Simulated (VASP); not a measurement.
# CdSe (P6_3mc) in VASP: relaxation of cell and atoms with PBE+D3(BJ)

Aim: the relaxation of cell and atoms of CdSe with PBE+D3(BJ).

All numbers are computed with VASP 6.6.1; they aren't measurements. Logs are shortened: lines on timing, memory, paths and dates and some standing lists are left out, and cuts for length are marked.

**1. The cell of the first run**

The structure is hexagonal, space group P6_3mc (No. 186). Conventional cell: a = 4.300 Å, b = 4.300 Å, c = 7.020 Å, α = 90.00°, β = 90.00°, γ = 120.00°. Within 3.4 Å of Cd (site symmetry 3m) lie 4 Se at 2.61 to 2.70 Å. Within 3.4 Å of Se (site symmetry 3m) lie 4 Cd at 2.61 to 2.70 Å.

**2. Relaxation of cell and atoms, PBE+D3(BJ)**

The input, INCAR:

```
PREC = Accurate
ENCUT = 500
EDIFF = 1E-7
ISMEAR = 0
SIGMA = 0.01
LREAL = False
LASPH = True
NELM = 120
ALGO = Normal
ISIF = 3
LWAVE = False
LCHARG = False
GGA = PE
IVDW = 12
IBRION = 2
NSW = 80
EDIFFG = -0.05
GGA_COMPAT = False
NELMIN = 4
```

The input, KPOINTS:

```
Automatic mesh
0
Gamma
  5 5 3
```

The input, POSCAR:

```
CdSe
1.0
    4.3000000000      0.0000000000      0.0000000000
   -2.1500000000      3.7239092363      0.0000000000
    0.0000000000      0.0000000000      7.0200000000
Cd Se
2 2
Direct
    0.3333333333      0.6666666667      0.0000000000
    0.6666666667      0.3333333333      0.5000000000
    0.3333333333      0.6666666667      0.3850000000
    0.6666666667      0.3333333333      0.8850000000
```

Potentials or basis: VASP PAW PBE potentials, release 64 (Cd, Se).

Command:

```console
> cat potpaw_PBE.64/Cd/POTCAR potpaw_PBE.64/Se/POTCAR > POTCAR
> mpirun -np 1 vasp_std > vasp.out
```

OUTCAR:

```text
PREC = Accurate
   ENCUT = 500
   EDIFF = 1E-7
   ISMEAR = 0
   LREAL = False
   LASPH = True
   NELM = 120
   ISIF = 3
   GGA = PE
   IVDW = 12
   IBRION = 2
   NSW = 80
   EDIFFG = -0.05
   NELMIN = 4
 IVDW          = 12

 ion  position               nearest neighbor table
   1  0.333  0.667  0.000-   4 2.61   4 2.61   4 2.61   3 2.70
   2  0.667  0.333  0.500-   3 2.61   3 2.61   3 2.61   4 2.70
   3  0.333  0.667  0.385-   2 2.61   2 2.61   2 2.61   1 2.70
   4  0.667  0.333  0.885-   1 2.61   1 2.61   1 2.61   2 2.70

  LATTYP: Found a hexagonal cell.
 ALAT       =     4.3000000000
 C/A-ratio  =     1.6325581395

  Lattice vectors:

 A1 = (   4.3000000000,   0.0000000000,   0.0000000000)
 A2 = (  -2.1500000000,   3.7239092363,   0.0000000000)
 A3 = (   0.0000000000,   0.0000000000,   7.0200000000)

Analysis of symmetry for initial positions (statically):
=====================================================================
 Subroutine PRICEL returns:
 Original cell was already a primitive cell.

 Routine SETGRP: Setting up the symmetry group for a
 hexagonal supercell.

 Subroutine GETGRP returns: Found 12 space group operations
 (whereof  6 operations were pure point group operations)
 out of a pool of 24 trial point group operations.

The static configuration has the point symmetry C_3v.
 The point group associated with its full space group is C_6v.

Analysis of symmetry for dynamics (positions and initial velocities):
=====================================================================
 Subroutine PRICEL returns:
 Original cell was already a primitive cell.

 Routine SETGRP: Setting up the symmetry group for a
 hexagonal supercell.

 Subroutine GETGRP returns: Found 12 space group operations
 (whereof  6 operations were pure point group operations)
 out of a pool of 24 trial point group operations.

The dynamic configuration has the point symmetry C_3v.
 The point group associated with its full space group is C_6v.

 Subroutine INISYM returns: Found 12 space group operations
 (whereof  6 operations are pure point group operations),
 and found     1 'primitive' translations

----------------------------------------------------------------------------------------

                                     Primitive cell

  volume of cell :     112.4099

  direct lattice vectors                    reciprocal lattice vectors
     4.300000000  0.000000000  0.000000000     0.232558140  0.134267504  0.000000000
    -2.150000000  3.723909236  0.000000000     0.000000000  0.268535009  0.000000000
     0.000000000  0.000000000  7.020000000     0.000000000  0.000000000  0.142450142

  length of vectors
     4.300000000  4.300000000  7.020000000     0.268535009  0.268535009  0.142450142

  position of ions in fractional coordinates (direct lattice)
     0.333333333  0.666666667  0.000000000
     0.666666667  0.333333333  0.500000000
     0.333333333  0.666666667  0.385000000
     0.666666667  0.333333333  0.885000000

  ion indices of the primitive-cell ions
   primitive index   ion index
                 1           1
                 2           2
                 3           3
                 4           4

----------------------------------------------------------------------------------------

 KPOINTS: Automatic mesh

Automatic generation of k-mesh.
 Grid dimensions read from file:
 generate k-points for:    5    5    3

 Generating k-lattice:

  Cartesian coordinates                     Fractional coordinates (reciprocal lattice)
     0.046511628  0.026853501  0.000000000     0.200000000  0.000000000  0.000000000
     0.000000000  0.053707002  0.000000000     0.000000000  0.200000000  0.000000000
     0.000000000  0.000000000  0.047483381     0.000000000  0.000000000  0.333333333

  Length of vectors
     0.053707002  0.053707002  0.047483381

  Shift w.r.t. Gamma in fractional coordinates (k-lattice)
     0.000000000  0.000000000  0.000000000

 Subroutine IBZKPT returns following result:
 ===========================================

 Found     10 irreducible k-points:

 Following reciprocal coordinates:
            Coordinates               Weight
  0.000000  0.000000  0.000000      1.000000
  0.200000  0.000000  0.000000      6.000000
  0.400000  0.000000  0.000000      6.000000
  0.200000  0.200000  0.000000      6.000000
  0.400000  0.200000  0.000000      6.000000
  0.000000  0.000000  0.333333      2.000000
  0.200000  0.000000  0.333333     12.000000
  0.400000  0.000000  0.333333     12.000000
  0.200000  0.200000  0.333333     12.000000
  0.400000  0.200000  0.333333     12.000000
   k-points           NKPTS =     10   k-points in BZ     NKDIM =     10   number of bands    NBANDS=     22
   number of dos      NEDOS =    301   number of ions     NIONS =      4
   total plane-waves  NPLWV =  55296
   dimension x,y,z NGX =    32 NGY =   32 NGZ =   54
   dimension x,y,z NGXF=    64 NGYF=   64 NGZF=  108
   ions per type =               2   2
   NGX,Y,Z   is equivalent  to a cutoff of  12.37, 12.37, 12.79 a.u.
   NGXF,Y,Z  is equivalent  to a cutoff of  24.74, 24.74, 25.58 a.u.
 SYSTEM =  unknown system
   PREC   = accura    normal or accurate (medium, high low for compatibility)
   ISTART =      0    job   : 0-new  1-cont  2-samecut
   ICHARG =      2    charge: 1-file 2-atom 10-const
   ISPIN  =      1    spin polarized calculation?
   LNONCOLLINEAR =      F non collinear calculations
   LSORBIT =      F    spin-orbit coupling
   LASPH  =      T    aspherical Exc in radial PAW
   ENCUT  =  500.0 eV  36.75 Ry    6.06 a.u.   7.84  7.84 12.80*2*pi/ulx,y,z
   NELM   =    120;   NELMIN=  4; NELMDL= -5     # of ELM steps
   EDIFF  = 0.1E-06   stopping-criterion for ELM
   LREAL  =      F    real-space projection
   EDIFFG = -.5E-01   stopping-criterion for IOM
   NSW    =     80    number of steps for IOM
   IBRION =      2    ionic relax: 0-MD 1-quasi-New 2-CG
   NFREE  =      1    steps in history (QN), initial steepest desc. (CG)
   ISIF   =      3    stress and relaxation
   ISYM   =      2    0-nonsym 1-usesym 2-fastsym
   POTIM  = 0.5000    time-step for ionic-motion
   TEBEG  =    0.0;   TEEND  =   0.0 temperature during run
   PSTRESS=    0.0 pullay stress
   NELECT =      36.0000    total number of electrons
   NUPDOWN=      -1.0000    fix difference up-down
   EMIN   =  10.00;   EMAX   =-10.00  energy-range for DOS
   EFERMI =   0.00;   METHOD = LEGACY
   ISMEAR =     0;   SIGMA  =   0.01  broadening in eV -4-tet -1-fermi 0-gaus
   EFERMI_NEDOS =   21; number of points for ismear=-14 and -15
   IALGO  =     38    algorithm
   IMIX   =      4    mixing-type and parameters
     AMIX     =   0.40;   BMIX     =  1.00
     AMIX_MAG =   1.60;   BMIX_MAG =  1.00
  volume/ion in A,a.u.               =      28.10       189.64
  Fermi-wavevector in a.u.,A,eV,Ry     =   1.120059  2.116604 17.068937  1.254531
  Thomas-Fermi vector in A             =   2.256702
   LORBIT       =      0    0 simple, 1 ext, 2 COOP (PROOUT), +10 PAW based schemes
   GGA     = PE    functional components
   LHFCALC =     F    Hartree Fock is set to
   AEXX    =    0.0000 exact exchange contribution
   IVDW    =    12    specifies the selected vdW correction
   LEPSILON=     F    determine dielectric tensor
   LRPA    =     F    only Hartree local field effects (RPA)
 conjugate gradient relaxation of ions
 non-spin polarized calculation
 Gauss-broadening in eV      SIGMA  =   0.01
  energy-cutoff  :      500.00
  volume of cell :      112.41
 maximum number of plane-waves:      2869
 NGX is ok and might be reduce to    32

--------------------------------------- Ionic step        1  -------------------------------------------

 number of electron      35.9999998 magnetization

 Free energy of the ion-electron system (eV)
  ---------------------------------------------------
  ext. energy  EPLUGINS =         0.00000000
  ---------------------------------------------------
  free energy    TOTEN  =       -10.88896502 eV

  energy without entropy =      -10.88896502  energy(sigma->0) =      -10.88896502

------------------------ aborting loop because EDIFF is reached ----------------------------------------

 Edisp (eV)   -1.27583

 E8    (eV) :    -0.5458

  FORCE on cell =-STRESS in cart. coord.  units (eV):
  Direction    XX          YY          ZZ          XY          YZ          ZX
  --------------------------------------------------------------------------------------
  -------------------------------------------------------------------------------------
  Total       1.41239     1.41239    -0.09970     0.00000     0.00000     0.00000
  in kB      20.13083    20.13083    -1.42109     0.00000     0.00000     0.00000
  external pressure =       12.95 kB  Pullay stress =        0.00 kB

 VOLUME and BASIS-vectors are now :
 -----------------------------------------------------------------------------
  energy-cutoff  :      500.00
  volume of cell :      112.41
      direct lattice vectors                 reciprocal lattice vectors
     4.300000000  0.000000000  0.000000000     0.232558140  0.134267504  0.000000000
    -2.150000000  3.723909236  0.000000000     0.000000000  0.268535009  0.000000000
     0.000000000  0.000000000  7.020000000     0.000000000  0.000000000  0.142450142

 POSITION                                       TOTAL-FORCE (eV/Angst)
 -----------------------------------------------------------------------------------
     -0.00000      2.48261      0.00000        -0.000000      0.000000      0.296731
      2.15000      1.24130      3.51000         0.000000      0.000000      0.296731
     -0.00000      2.48261      2.70270         0.000000      0.000000     -0.296731
      2.15000      1.24130      6.21270        -0.000000      0.000000     -0.296731
 -----------------------------------------------------------------------------------
    total drift:                               -0.000000     -0.000000      0.000040
[... 67 lines left out ...]
 VOLUME and BASIS-vectors are now :
 -----------------------------------------------------------------------------
  energy-cutoff  :      500.00
  volume of cell :      115.45
      direct lattice vectors                 reciprocal lattice vectors
     4.359842363  0.000000000  0.000000000     0.229366091  0.132424574  0.000000000
    -2.179921181  3.775734243 -0.000000000     0.000000000  0.264849149 -0.000000000
    -0.000000000  0.000000000  7.013103372     0.000000000  0.000000000  0.142590227

 POSITION                                       TOTAL-FORCE (eV/Angst)
 -----------------------------------------------------------------------------------
     -0.00000      2.51716      0.01168        -0.000000      0.000000      0.088787
      2.17992      1.25858      3.51823        -0.000000      0.000000      0.088787
     -0.00000      2.51716      2.68836         0.000000     -0.000000     -0.088787
      2.17992      1.25858      6.19492         0.000000     -0.000000     -0.088787
 -----------------------------------------------------------------------------------
    total drift:                               -0.000000     -0.000000     -0.000396

  FREE ENERGIE OF THE ION-ELECTRON SYSTEM (eV)
  ---------------------------------------------------
  free  energy   TOTEN  =       -12.1907703019 eV

  energy  without entropy=      -12.1907703019  energy(sigma->0) =      -12.19077030

--------------------------------------- Ionic step        4  -------------------------------------------

 number of electron      35.9999995 magnetization

 Free energy of the ion-electron system (eV)
  ---------------------------------------------------
  ext. energy  EPLUGINS =         0.00000000
  ---------------------------------------------------
  free energy    TOTEN  =       -10.94890631 eV

  energy without entropy =      -10.94890631  energy(sigma->0) =      -10.94890631

 E-fermi :   0.8596     XC(G=0):  -8.7778

 val. band max:        0.7768770690   @ k =   0.0000   0.0000   0.0000
 cond. band min:       1.4028326966   @ k =   0.0000   0.0000   0.0000
 fundamental gap:      0.6259556276
 Fermi energy:         0.8596152080

 k-point     1 :       0.0000    0.0000    0.0000
  band No.  band energies     occupation
      1     -11.6975      2.00000
      2     -11.3316      2.00000
      3      -7.0788      2.00000
      4      -7.0788      2.00000
      5      -7.0694      2.00000
      6      -7.0174      2.00000
[... 14 lines left out ...]
     21       6.5773      0.00000
     22       6.5773      0.00000

 k-point     2 :       0.2000    0.0000    0.0000
  band No.  band energies     occupation
      1     -11.5888      2.00000
      2     -11.2856      2.00000
      3      -7.0428      2.00000
      4      -7.0407      2.00000
      5      -6.9849      2.00000
      6      -6.9639      2.00000
[... 231 lines left out ...]
 VOLUME and BASIS-vectors are now :
 -----------------------------------------------------------------------------
  energy-cutoff  :      500.00
  volume of cell :      114.97
      direct lattice vectors                 reciprocal lattice vectors
     4.354611291  0.000000000  0.000000000     0.229641622  0.132583652  0.000000000
    -2.177305645  3.771204001  0.000000000     0.000000000  0.265167305 -0.000000000
    -0.000000000  0.000000000  7.001039508     0.000000000 -0.000000000  0.142835932

 POSITION                                       TOTAL-FORCE (eV/Angst)
 -----------------------------------------------------------------------------------
     -0.00000      2.51414      0.01626        -0.000000      0.000000      0.046040
      2.17731      1.25707      3.51678        -0.000000      0.000000      0.046040
     -0.00000      2.51414      2.67914         0.000000     -0.000000     -0.046040
      2.17731      1.25707      6.17966         0.000000     -0.000000     -0.046040
 -----------------------------------------------------------------------------------
    total drift:                               -0.000000     -0.000000     -0.000541

  FREE ENERGIE OF THE ION-ELECTRON SYSTEM (eV)
  ---------------------------------------------------
  free  energy   TOTEN  =       -12.1922945793 eV

  energy  without entropy=      -12.1922945793  energy(sigma->0) =      -12.19229458

 reached required accuracy - stopping structural energy minimisation
```

Wall time 88 s (1 thread of Intel Xeon 8481C, shared host); peak memory 0.24 GiB.

What came out:

```
Free energy                           : -12.1923 eV
Relaxed volume                        : 28.74 Å³/atom
Relaxed cell                          : a = 4.355 Å, b = 4.355 Å, c = 7.001 Å, α = 90.00°, β = 90.00°, γ = 120.00°
Space group after relaxing (to 0.1 Å) : P6_3mc (No. 186)
Energy gained by relaxing             : 6.9 meV/atom
Ionic steps                           : 4
Pressure after relaxing               : 0.0 GPa
Largest force after relaxing          : 0.046 eV/Å
Band gap on the k mesh                : 0.63 eV
Dispersion energy per atom            : -0.311 eV
```

Forces on the atoms (eV/Å):
```
Cd   0.000  0.000  0.046
Cd   0.000  0.000  0.046
Se   0.000  0.000 -0.046
Se   0.000  0.000 -0.046
```

The path:
| step | energy change (eV) | largest force (eV/Å) | pressure (GPa) | volume (Å³) |
| --- | --- | --- | --- | --- |
| 1 | 0.0000 | 0.2967 | 1.29 | 112.41 |
| 2 | -0.0248 | 0.0440 | -0.50 | 116.13 |
| 3 | -0.0260 | 0.0888 | -0.21 | 115.45 |
| 4 | -0.0275 | 0.0460 | 0.00 | 114.97 |

Final structure:
```yaml
crystal:
  lattice:
    - [4.35461, 0.00000, 0.00000]
    - [-2.17731, 3.77120, 0.00000]
    - [0.00000, 0.00000, 7.00104]
  atoms:
    - { symbol: Cd, position: [0.33333, 0.66667, 0.00232] }
    - { symbol: Cd, position: [0.66667, 0.33333, 0.50232] }
    - { symbol: Se, position: [0.33333, 0.66667, 0.38268] }
    - { symbol: Se, position: [0.66667, 0.33333, 0.88268] }
```

Caveat: semilocal functionals underestimate gaps, and a narrow one can read as zero; the relaxation stopped at a loose force limit of 0.05 eV/Å, so its end isn't a converged minimum.
